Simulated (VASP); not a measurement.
Here is a VASP 6.6.1 calculation.

The input INCAR:

```
PREC = Accurate ; ENCUT = 520
EDIFF = 1E-7 ; ISMEAR = 0
SIGMA = 0.02 ; LREAL = F
LASPH = T ; NELM = 80
ALGO = Normal ; ISIF = 2
LWAVE = F ; LCHARG = T
GGA = PS ; LELF = T
LVHAR = T ; NBANDS = 28
```

File KPOINTS:

```
Automatic mesh
0
Gamma
  10 10 6
```

File POSCAR:

```
PbS
1.0
    2.0338043806     -3.5227081383      0.0000000000
    2.0338043806      3.5227081383      0.0000000000
    0.0000000000      0.0000000000      7.3127322585
Pb S
2 2
Direct
    0.0000110101      0.9999889899      0.4744806178
    0.9999889899      0.0000110101      0.9744806178
    0.6666671182      0.3333328818      0.7047193822
    0.3333328818      0.6666671182      0.2047193822
```

Potentials or basis: VASP PAW PBE potentials, release 64 (Pb_d, S).

Launch:

```bash
$ cat potpaw_PBE.64/Pb_d/POTCAR potpaw_PBE.64/S/POTCAR > POTCAR
$ mpirun -np 1 vasp_std > vasp.out
```

(1) What does it give for the band gap on the k mesh?

(2) Predict the pressure.

## Answers

(1) 0.15 eV (least direct gap 0.57 eV).

(2) -0.1 GPa.

Caveat: the PAW data sets were made with another functional, which shifts forces and pressure a little; spin-orbit coupling is left out, which moves the levels of the heavy elements.

Time and hardware: the PBEsol single point behind this (4 atoms in its input) took 3.4 min (wall time) on one MPI rank of Intel Xeon Platinum 8488C (Sapphire Rapids). The host was shared, so the time is rough.
